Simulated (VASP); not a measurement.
Wanted: the native input for a VASP 6.6.1 run.

* Task: single point
* Functional: PBE
* Potentials or basis: VASP PAW PBE potentials, release 64 (Sn_d, Br, Cl)
* Cutoff: 520 eV
* k mesh: 6 × 6 × 4
* Occupations: gaussian, width 0.02 eV
* Spin: no spin polarisation
* Dipole correction: no
* Further INCAR settings: ALGO = Normal; EDIFF = 1e-06; NBANDS = 29

The structure of SnBrCl3 lies in POSCAR:

```
SnBrCl3
1.0
    4.8758190962      0.0000000000      0.0000000000
    0.0000000000      4.8758190962      0.0000000000
    0.0000000000      0.0000000000      8.0714576669
Sn Br Cl
1 1 3
Direct
    0.5000000000      0.5000000000      0.4380366292
    0.0000000000      0.0000000000      0.9289942184
    0.5000000000      0.0000000000      0.2910411098
    0.0000000000      0.5000000000      0.2910411098
    0.0000000000      0.0000000000      0.6590889527
```

The input as run:

INCAR

```
SYSTEM = SnBrCl3
PREC = Accurate ; ENCUT = 520
EDIFF = 1E-6 ; ISMEAR = 0
SIGMA = 0.02 ; LREAL = .False.
LASPH = .True. ; NELM = 100
ALGO = Normal ; ISIF = 2
LWAVE = .False. ; LCHARG = .False.
GGA = PE ; NBANDS = 29
```

KPOINTS

```
Automatic mesh
0
Gamma
  6 6 4
  0 0 0
```

Potentials or basis: VASP PAW PBE potentials, release 64 (Sn_d, Br, Cl).

The run is started by

```sh
$ cat potpaw_PBE.64/Sn_d/POTCAR potpaw_PBE.64/Br/POTCAR potpaw_PBE.64/Cl/POTCAR > POTCAR
$ mpirun -np 1 vasp_std > vasp.out
```

Results of the run:

```json
{
  "Pressure": "-0.1 GPa",
  "Largest force": "0.050 eV/Å",
  "Band gap on the k mesh": "1.65 eV (least direct gap 1.79 eV)"
}
```

Caveat: spin-orbit coupling is left out, which moves the levels of the heavy elements; this functional lacks dispersion, which binds layers or chains, so the pressure and a relaxed spacing across them are unreliable.

It took 110 s on 1 thread of Intel(R) Xeon(R) Platinum 8488C (Sapphire Rapids), on a shared host, peak memory 0.35 GiB.
